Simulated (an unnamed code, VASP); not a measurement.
## Two plane-wave programs on Y5AlN6

```
Y Al N
1.0
     3.58866    0.00000    0.00000
     0.00000    5.07514    0.00000
     0.00000    0.00000   10.76599
Y Al N
5 1 6
Direct
  0.00000 0.00000 0.83333
  0.00000 0.00000 0.16667
  0.50000 0.50000 0.33333
  0.00000 0.00000 0.50000
  0.50000 0.50000 0.66667
  0.50000 0.50000 0.00000
  0.00000 0.50000 0.83333
  0.50000 0.00000 0.00000
  0.00000 0.50000 0.16667
  0.50000 0.00000 0.33333
  0.00000 0.50000 0.50000
  0.50000 0.00000 0.66667
```

Alike in both runs: task relaxation of cell and atoms; functional PBE; k mesh 6 × 4 × 2; occupations gaussian, width 0.1 eV; no spin polarisation.

```csv
,VASP,unnamed code
version,VASP 6.6.1,unnamed code
potentials or method,"VASP PAW PBE potentials, release 64 (Y_sv, Al, N), cutoff 600 eV","scalar-relativistic, plane waves, PAW"
valence electrons in the cell,88,88
```

|  | VASP | unnamed code | unnamed code less VASP |
| --- | --- | --- | --- |
| gap on the k mesh at the Fermi level, each at its own relaxed structure (eV) | 0.30 | 0.32 | +0.015 |
| relaxed volume (Å³/atom) | 13.85 | 13.89 | +0.042 |
| relaxed length of the cell vector where the two differ most in proportion (Å) | 3.375 | 3.380 | +0.0058 |

Noted on VASP's run: the volume moved by over 15 %.

Cost of the runs:

- unnamed code: 75 s of wall time on 1 thread of an Intel Xeon Platinum 8488C (Sapphire Rapids), started by `dft run input.yaml --threads 1 --pin off --max-ram 2560MiB --backend cpu --events-out ev --progress --plain --runs-dir out`.

Each time is that of a single run on a host shared with other jobs, which can slow it. The unnamed code's time covers its whole relaxation, of 7 steps. The unnamed code was a development build. These times show the scale of the cost.
